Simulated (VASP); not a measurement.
# NaCa3 (Pm-3m) in VASP: further runs

Runs on NaCa3. Level: LDA. Tasks: single point, relaxation of cell and atoms.

Program: VASP 6.6.1. These are calculated values, not measurements. Logs are shortened: lines on timing, memory, paths and dates and some standing lists are left out, and cuts for length are marked.

### Step 1. The cell of the first run

Symmetry: Pm-3m, No. 221, cubic system. The conventional cell has a = 6.095 Å, b = 6.095 Å, c = 6.095 Å, α = 90.00°, β = 90.00°, γ = 90.00°. Within 4.0 Å of Na (site symmetry m-3m) lie 6 Ca at 3.05 Å. Within 4.0 Å of Ca (site symmetry 4/mmm) lie 2 Na at 3.05 Å.

### Step 2. Single point, LDA

The input, INCAR:

```
ALGO = Normal
EDIFF = 1E-6
ENCUT = 500
GGA = CA
GGA_COMPAT = False
ISIF = 2
ISMEAR = -1
LASPH = True
LCHARG = False
LREAL = False
LWAVE = False
NBANDS = 26
NELM = 120
PREC = Accurate
SIGMA = 0.05
```

The input, KPOINTS:

```
k-points
0
Gamma
  3 3 3
```

The input, POSCAR:

```
NaCa3
1.0
    6.0954811829      0.0000000000      0.0000000000
    0.0000000000      6.0954811829      0.0000000000
    0.0000000000      0.0000000000      6.0954811829
Na Ca
1 3
Direct
    0.0000000000      0.0000000000      0.0000000000
    0.5000000000      0.0000000000      0.0000000000
    0.0000000000      0.0000000000      0.5000000000
    0.0000000000      0.5000000000      0.0000000000
```

Potentials or basis: VASP PAW LDA potentials, release 64 (Na_pv, Ca_sv).

On the command line:

```
$ cat potpaw_LDA.64/Na_pv/POTCAR potpaw_LDA.64/Ca_sv/POTCAR > POTCAR
$ mpirun -np 1 vasp_std > vasp.out
```

OUTCAR:

```text
EDIFF = 1E-6
   ENCUT = 500
   GGA = CA
   ISIF = 2
   ISMEAR = -1
   LASPH = True
   LREAL = False
   NELM = 120
   PREC = Accurate

 ion  position               nearest neighbor table
   1  0.000  0.000  0.000-
   2  0.500  0.000  0.000-
   3  0.000  0.000  0.500-
   4  0.000  0.500  0.000-

  LATTYP: Found a simple cubic cell.
 ALAT       =     6.0954811829

  Lattice vectors:

 A1 = (   6.0954811829,   0.0000000000,   0.0000000000)
 A2 = (   0.0000000000,   6.0954811829,   0.0000000000)
 A3 = (   0.0000000000,   0.0000000000,   6.0954811829)

Analysis of symmetry for initial positions (statically):
=====================================================================
 Subroutine PRICEL returns:
 Original cell was already a primitive cell.

 Routine SETGRP: Setting up the symmetry group for a
 simple cubic supercell.

 Subroutine GETGRP returns: Found 48 space group operations
 (whereof 48 operations were pure point group operations)
 out of a pool of 48 trial point group operations.

The static configuration has the point symmetry O_h .

Analysis of symmetry for dynamics (positions and initial velocities):
=====================================================================
 Subroutine PRICEL returns:
 Original cell was already a primitive cell.

 Routine SETGRP: Setting up the symmetry group for a
 simple cubic supercell.

 Subroutine GETGRP returns: Found 48 space group operations
 (whereof 48 operations were pure point group operations)
 out of a pool of 48 trial point group operations.

The dynamic configuration has the point symmetry O_h .

 Subroutine INISYM returns: Found 48 space group operations
 (whereof 48 operations are pure point group operations),
 and found     1 'primitive' translations

----------------------------------------------------------------------------------------

                                     Primitive cell
[... 62 lines left out ...]
   NGX,Y,Z   is equivalent  to a cutoff of  13.09, 13.09, 13.09 a.u.
   NGXF,Y,Z  is equivalent  to a cutoff of  26.18, 26.18, 26.18 a.u.
 SYSTEM =  unknown system
   PREC   = accura    normal or accurate (medium, high low for compatibility)
   ISTART =      0    job   : 0-new  1-cont  2-samecut
   ICHARG =      2    charge: 1-file 2-atom 10-const
   ISPIN  =      1    spin polarized calculation?
   LNONCOLLINEAR =      F non collinear calculations
   LSORBIT =      F    spin-orbit coupling
   LASPH  =      T    aspherical Exc in radial PAW
   ENCUT  =  500.0 eV  36.75 Ry    6.06 a.u.  11.11 11.11 11.11*2*pi/ulx,y,z
   NELM   =    120;   NELMIN=  2; NELMDL= -5     # of ELM steps
   EDIFF  = 0.1E-05   stopping-criterion for ELM
   LREAL  =      F    real-space projection
   EDIFFG = 0.1E-04   stopping-criterion for IOM
   NSW    =      0    number of steps for IOM
   IBRION =     -1    ionic relax: 0-MD 1-quasi-New 2-CG
   NFREE  =      0    steps in history (QN), initial steepest desc. (CG)
   ISIF   =      2    stress and relaxation
   ISYM   =      2    0-nonsym 1-usesym 2-fastsym
   POTIM  = 0.5000    time-step for ionic-motion
   TEBEG  =    0.0;   TEEND  =   0.0 temperature during run
   PSTRESS=    0.0 pullay stress
   NELECT =      37.0000    total number of electrons
   NUPDOWN=      -1.0000    fix difference up-down
   EMIN   =  10.00;   EMAX   =-10.00  energy-range for DOS
   EFERMI =   0.00;   METHOD = LEGACY
   ISMEAR =    -1;   SIGMA  =   0.05  broadening in eV -4-tet -1-fermi 0-gaus
   EFERMI_NEDOS =   21; number of points for ismear=-14 and -15
   IALGO  =     38    algorithm
   IMIX   =      4    mixing-type and parameters
     AMIX     =   0.40;   BMIX     =  1.00
     AMIX_MAG =   1.60;   BMIX_MAG =  1.00
  volume/ion in A,a.u.               =      56.62       382.09
  Fermi-wavevector in a.u.,A,eV,Ry     =   0.894954  1.691218 10.897488  0.800943
  Thomas-Fermi vector in A             =   2.017225
   LORBIT       =      0    0 simple, 1 ext, 2 COOP (PROOUT), +10 PAW based schemes
   GGA     = CA    functional components
   LHFCALC =     F    Hartree Fock is set to
   AEXX    =    0.0000 exact exchange contribution
   IVDW    =     0    specifies the selected vdW correction
   LEPSILON=     F    determine dielectric tensor
   LRPA    =     F    only Hartree local field effects (RPA)
 non-spin polarized calculation
  energy-cutoff  :      500.00
  volume of cell :      226.48
 maximum number of plane-waves:      5770
 NGX is ok and might be reduce to    48

 number of electron      36.9999991 magnetization

 Free energy of the ion-electron system (eV)
  ---------------------------------------------------
  ext. energy  EPLUGINS =         0.00000000
  ---------------------------------------------------
  free energy    TOTEN  =        -5.19131539 eV

  energy without entropy =       -5.11206200  energy(sigma->0) =       -5.15168870

 E-fermi :   0.4961     XC(G=0):  -6.5220

 val. band max:        0.1255941874   @ k =   0.0000   0.0000   0.0000
 cond. band min:       0.4981452674   @ k =   0.3333   0.0000   0.0000
 fundamental gap:      0.3725510801
 Fermi energy:         0.4960619683

 k-point     1 :       0.0000    0.0000    0.0000
  band No.  band energies     occupation
      1     -42.0222      2.00000
      2     -42.0187      2.00000
      3     -42.0187      2.00000
      4     -24.3538      2.00000
      5     -24.3538      2.00000
      6     -24.3538      2.00000
[... 105 lines left out ...]
     25       1.7077      0.00000
     26       2.0724      0.00000

------------------------ aborting loop because EDIFF is reached ----------------------------------------

  FORCE on cell =-STRESS in cart. coord.  units (eV):
  Direction    XX          YY          ZZ          XY          YZ          ZX
  --------------------------------------------------------------------------------------
  -------------------------------------------------------------------------------------
  Total        0.0538543      0.0538543      0.0538543      0.0000000      0.0000000     -0.0000000
  in kB        0.3809843      0.3809843      0.3809843      0.0000000      0.0000000     -0.0000000
  external PRESSURE =       0.3809843 kB  Pullay stress =       0.0000000 kB

 VOLUME and BASIS-vectors are now :
 -----------------------------------------------------------------------------
  energy-cutoff  :      500.00
  volume of cell :      226.48
      direct lattice vectors                 reciprocal lattice vectors
     6.095481183  0.000000000  0.000000000     0.164055957  0.000000000  0.000000000
     0.000000000  6.095481183  0.000000000     0.000000000  0.164055957  0.000000000
     0.000000000  0.000000000  6.095481183     0.000000000  0.000000000  0.164055957

 POSITION                                       TOTAL-FORCE (eV/Angst)
 -----------------------------------------------------------------------------------
      0.00000      0.00000      0.00000         0.000000      0.000000      0.000000
      3.04774      0.00000      0.00000         0.000000      0.000000      0.000000
      0.00000      0.00000      3.04774         0.000000      0.000000      0.000000
      0.00000      3.04774      0.00000         0.000000      0.000000      0.000000
 -----------------------------------------------------------------------------------
    total drift:                                0.000000      0.000000      0.000000

  FREE ENERGIE OF THE ION-ELECTRON SYSTEM (eV)
  ---------------------------------------------------
  free  energy   TOTEN  =        -5.1913153932 eV

  energy  without entropy=       -5.1120619998  energy(sigma->0) =       -5.15168870
```

OSZICAR:

```text
N       E                     dE             d eps       ncg     rms          rms(c)
DAV:   1     0.318544331445E+03    0.31854E+03   -0.17538E+04   232   0.116E+03
DAV:   2     0.161402113303E+02   -0.30240E+03   -0.29960E+03   220   0.358E+02
DAV:   3    -0.301095091932E+01   -0.19151E+02   -0.18952E+02   360   0.737E+01
DAV:   4    -0.546137402695E+01   -0.24504E+01   -0.24418E+01   384   0.185E+01
DAV:   5    -0.554941640948E+01   -0.88042E-01   -0.87978E-01   328   0.341E+00    0.420E+00
DAV:   6    -0.523784376392E+01    0.31157E+00   -0.73601E-01   272   0.336E+00    0.240E+00
DAV:   7    -0.519048359227E+01    0.47360E-01   -0.26376E-01   280   0.199E+00    0.682E-01
DAV:   8    -0.519142235815E+01   -0.93877E-03   -0.26012E-02   336   0.108E+00    0.134E-01
DAV:   9    -0.519127390907E+01    0.14845E-03   -0.18267E-03   312   0.261E-01    0.323E-02
DAV:  10    -0.519131426873E+01   -0.40360E-04   -0.12311E-04   296   0.868E-02    0.147E-02
DAV:  11    -0.519131497891E+01   -0.71018E-06   -0.19378E-05   304   0.358E-02    0.600E-03
DAV:  12    -0.519131539318E+01   -0.41427E-06   -0.16399E-06   208   0.839E-03
   1 F= -.51913154E+01 E0= -.51516887E+01  d E =-.792534E-01
```

stdout:

```text
POSCAR found type information on POSCAR NaCa
 POSCAR found :  2 types and       4 ions
 scaLAPACK will be used
 LDA part: xc-table for (Slater(with rela. corr.)+CA(PZ))
 , standard interpolation
 POSCAR, INCAR and KPOINTS ok, starting setup
 FFT: planning ... GRIDC
 FFT: planning ... GRID_SOFT
 FFT: planning ... GRID
 WAVECAR not read
 entering main loop
```

It took 7.8 s on 1 thread of Intel Xeon 8481C, shared host; peak memory 0.24 GiB.

What came out:

```yaml
Free_energy: -5.1913 eV
Pressure: 0.0 GPa
Band_gap_on_the_k_mesh: zero (an odd number of electrons rules out a gap without spin polarisation)
```

Levels at points of the mesh, in eV from the Fermi level:
```tsv
k point	band 14	band 15	band 16	band 17	band 18	band 19	band 20	band 21
(0.00, 0.00, 0.00)	-23.74	-23.74	-3.65	-0.37	0.06	0.06	0.39	0.39
```

### Step 3. Single point, LDA

This run uses another cell than the first one, of 36.72 Å³/atom.

The input, INCAR:

```
SYSTEM = NaCa3
  ALGO = Normal
  EDIFF = 1E-6
  ENCUT = 500
  GGA = CA
  GGA_COMPAT = .False.
  ISIF = 2
  ISMEAR = -1
  LASPH = .True.
  LCHARG = .True.
  LELF = .True.
  LREAL = .False.
  LVHAR = .True.
  LWAVE = .False.
  NBANDS = 26
  NELM = 120
  PREC = Accurate
  SIGMA = 0.05
```

The input, KPOINTS:

```
k-points
0
Gamma
  3 3 3
  0 0 0
```

The input, POSCAR:

```
NaCa3
1.0
    5.2763986275      0.0000000000      0.0000000000
    0.0000000000      5.2763986275      0.0000000000
    0.0000000000      0.0000000000      5.2763986275
Na Ca
1 3
Direct
    0.0000000000      0.0000000000      0.0000000000
    0.0000000000      0.5000000000      0.5000000000
    0.5000000000      0.0000000000      0.5000000000
    0.5000000000      0.5000000000      0.0000000000
```

Potentials or basis: VASP PAW LDA potentials, release 64 (Na_pv, Ca_sv).

On the command line:

```
$ cat potpaw_LDA.64/Na_pv/POTCAR potpaw_LDA.64/Ca_sv/POTCAR > POTCAR
$ mpirun -np 1 vasp_std > vasp.out
```

Wall time 11 s (1 thread of Intel Xeon 8481C, shared host); peak memory 0.19 GiB.

Results (log left out):

- Free energy: -7.9472 eV
- Pressure: 0.0 GPa
- Band gap on the k mesh: zero (an odd number of electrons rules out a gap without spin polarisation)

Levels at points of the mesh, in eV from the Fermi level:
```csv
k point,band 16,band 17,band 18,band 19,band 20,band 21
"(0.00, 0.00, 0.00)",-4.09,-0.67,0.00,0.00,0.77,0.77
```

Caveat: the k points lie up to 0.40 Å⁻¹ apart, too coarse for converged energies and pressures of a metal.

### Step 4. Relaxation of cell and atoms, LDA

This run uses another cell than the first one, of 52.93 Å³/atom.

The input, INCAR:

```
ALGO     = Normal         # electronic algorithm
EDIFF    = 1E-7           # SCF threshold, eV
EDIFFG   = -0.03          # ionic threshold
ENCUT    = 500            # plane-wave cutoff, eV
GGA_COMPAT= False        
IBRION   = 2              # ionic algorithm
ISIF     = 3              # what is computed and relaxed
ISMEAR   = -1             # smearing method
LASPH    = True           # aspherical terms in the spheres
LCHARG   = False          # write CHGCAR
LREAL    = False          # projectors in reciprocal space
LWAVE    = False          # write WAVECAR
NELM     = 120            # most SCF steps
NELMIN   = 4            
NSW      = 80             # ionic steps
PREC     = Accurate       # precision mode
SIGMA    = 0.05           # smearing width, eV
```

The input, KPOINTS:

```
k-points
0
Gamma
  3 3 3
```

The input, POSCAR:

```
NaCa3
1.0
    5.9600000000      0.0000000000      0.0000000000
    0.0000000000      5.9600000000      0.0000000000
    0.0000000000      0.0000000000      5.9600000000
Na Ca
1 3
Direct
    0.0000000000      0.0000000000      0.0000000000
    0.5000000000      0.0000000000      0.0000000000
    0.0000000000      0.0000000000      0.5000000000
    0.0000000000      0.5000000000      0.0000000000
```

Potentials or basis: VASP PAW LDA potentials, release 64 (Na_pv, Ca_sv).

On the command line:

```
$ cat potpaw_LDA.64/Na_pv/POTCAR potpaw_LDA.64/Ca_sv/POTCAR > POTCAR
$ mpirun -np 1 vasp_std > vasp.out
```

OUTCAR:

```text
EDIFF = 1E-7
   EDIFFG = -0.03
   ENCUT = 500
   IBRION = 2
   ISIF = 3
   ISMEAR = -1
   LASPH = True
   LREAL = False
   NELM = 120
   NELMIN = 4
   NSW = 80
   PREC = Accurate

 ion  position               nearest neighbor table
   1  0.000  0.000  0.000-   2 2.98   3 2.98   4 2.98   3 2.98   4 2.98   2 2.98
   2  0.500  0.000  0.000-   1 2.98   1 2.98
   3  0.000  0.000  0.500-   1 2.98   1 2.98
   4  0.000  0.500  0.000-   1 2.98   1 2.98

  LATTYP: Found a simple cubic cell.
 ALAT       =     5.9600000000

  Lattice vectors:

 A1 = (   5.9600000000,   0.0000000000,   0.0000000000)
 A2 = (   0.0000000000,   5.9600000000,   0.0000000000)
 A3 = (   0.0000000000,   0.0000000000,   5.9600000000)

Analysis of symmetry for initial positions (statically):
[... 163 lines left out ...]
  --------------------------------------------------------------------------------------
  -------------------------------------------------------------------------------------
  Total        0.9561421      0.9561421      0.9561421     -0.0000000     -0.0000000      0.0000000
  in kB        7.2359282      7.2359282      7.2359282     -0.0000000     -0.0000000      0.0000000
  external PRESSURE =       7.2359282 kB  Pullay stress =       0.0000000 kB
[... 63 lines left out ...]
--------------------------------------- Ionic step        3  -------------------------------------------

 number of electron      36.9999994 magnetization

 Free energy of the ion-electron system (eV)
  ---------------------------------------------------
  ext. energy  EPLUGINS =         0.00000000
  ---------------------------------------------------
  free energy    TOTEN  =        -5.18901373 eV

  energy without entropy =       -5.10948114  energy(sigma->0) =       -5.14924744

 E-fermi :   0.4818     XC(G=0):  -6.5059

 val. band max:        0.1137244917   @ k =   0.0000   0.0000   0.0000
 cond. band min:       0.4836313150   @ k =   0.3333   0.0000   0.0000
 fundamental gap:      0.3699068233
 Fermi energy:         0.4818057232

 k-point     1 :       0.0000    0.0000    0.0000
  band No.  band energies     occupation
      1     -42.0476      2.00000
      2     -42.0442      2.00000
      3     -42.0442      2.00000
      4     -24.3630      2.00000
      5     -24.3630      2.00000
      6     -24.3630      2.00000
[... 120 lines left out ...]
  FREE ENERGIE OF THE ION-ELECTRON SYSTEM (eV)
  ---------------------------------------------------
  free  energy   TOTEN  =        -5.1890137287 eV

  energy  without entropy=       -5.1094811414  energy(sigma->0) =       -5.14924744

 reached required accuracy - stopping structural energy minimisation
```

OSZICAR:

```text
N       E                     dE             d eps       ncg     rms          rms(c)
DAV:   1     0.312265808507E+03    0.31227E+03   -0.18137E+04   208   0.140E+03
DAV:   2     0.185382625411E+02   -0.29373E+03   -0.29255E+03   182   0.410E+02
DAV:   3    -0.244984079131E+01   -0.20988E+02   -0.20448E+02   328   0.845E+01
[... 30 lines left out ...]
DAV:   6    -0.518901952469E+01   -0.16764E-04   -0.12653E-03   206   0.343E-01    0.276E-02
DAV:   7    -0.518900515733E+01    0.14367E-04   -0.12042E-04   256   0.951E-02    0.318E-02
DAV:   8    -0.518901314378E+01   -0.79864E-05   -0.34209E-05   232   0.569E-02    0.535E-03
DAV:   9    -0.518901370647E+01   -0.56269E-06   -0.12194E-06   288   0.891E-03    0.228E-03
DAV:  10    -0.518901372873E+01   -0.22257E-07   -0.25593E-07   136   0.462E-03
   3 F= -.51890137E+01 E0= -.51492474E+01  d E =-.330484E-01
```

CONTCAR:

```text
NaCa3
   1.00000000000000
     6.1072100833209584   -0.0000000000000000    0.0000000000000000
    -0.0000000000000000    6.1072100833209584    0.0000000000000000
    -0.0000000000000000   -0.0000000000000000    6.1072100833209584
  Na              Ca
     1     3
Direct
     0.0000000000000000    0.0000000000000000    0.0000000000000000
     0.5000000000000000    0.0000000000000000    0.0000000000000000
     0.0000000000000000    0.0000000000000000    0.5000000000000000
     0.0000000000000000    0.5000000000000000    0.0000000000000000

  0.00000000E+00  0.00000000E+00  0.00000000E+00
  0.00000000E+00  0.00000000E+00  0.00000000E+00
  0.00000000E+00  0.00000000E+00  0.00000000E+00
  0.00000000E+00  0.00000000E+00  0.00000000E+00
```

Run time: 47 s. Hardware: 1 thread of Intel Xeon 8481C, shared host; peak memory 0.26 GiB.

Results:

- Free energy: -5.1890 eV
- Relaxed volume: 56.95 Å³/atom
- Relaxed cell: a = 6.107 Å, b = 6.107 Å, c = 6.107 Å, α = 90.00°, β = 90.00°, γ = 90.00°
- Space group after relaxing (to 0.1 Å): Pm-3m (No. 221)
- Energy gained by relaxing: 8.3 meV/atom
- Ionic steps: 3
- Pressure after relaxing: 0.0 GPa
- Band gap on the k mesh: zero (an odd number of electrons rules out a gap without spin polarisation)

The path:
| step | energy change (eV) | largest force (eV/Å) | pressure (GPa) | volume (Å³) |
| --- | --- | --- | --- | --- |
| 1 | 0.0000 | 0.0000 | 0.72 | 211.71 |
| 2 | -0.0245 | 0.0000 | 0.35 | 219.12 |
| 3 | -0.0330 | 0.0000 | -0.02 | 227.79 |

Final structure:
```
Na Ca
1.0
     6.10721    0.00000    0.00000
     0.00000    6.10721    0.00000
     0.00000    0.00000    6.10721
Na Ca
1 3
Direct
  0.00000 0.00000 0.00000
  0.50000 0.00000 0.00000
  0.00000 0.00000 0.50000
  0.00000 0.50000 0.00000
```

Levels at points of the mesh, in eV from the Fermi level:
```csv
k point,band 15,band 16,band 17,band 18,band 19,band 20
"(0.00, 0.00, 0.00)",-23.75,-3.65,-0.37,0.05,0.05,0.39
```

### Step 5. Summary

```tsv
task	cell	gap on the mesh (eV)	pressure (GPa)
single point	a = 6.095 Å, 4 atoms, atomic positions A	none	0.0
single point	a = 5.276 Å, 4 atoms, atomic positions B	none	0.0
relaxation of cell and atoms	relaxed from a = 5.960 Å, 4 atoms, atomic positions A	none	0.0
```

Alike in all rows: level LDA; potentials or basis VASP PAW LDA potentials, release 64 (Na_pv, Ca_sv); no spin polarisation; k mesh 3 × 3 × 3; cutoff (eV) 500; smearing fermi-dirac 0.05 eV.

Caveats: some runs use coarse meshes.

Absolute energies hang on the potentials; compare differences alone.

The gap in the log of VASP goes by the Fermi energy; the results here count the filled bands.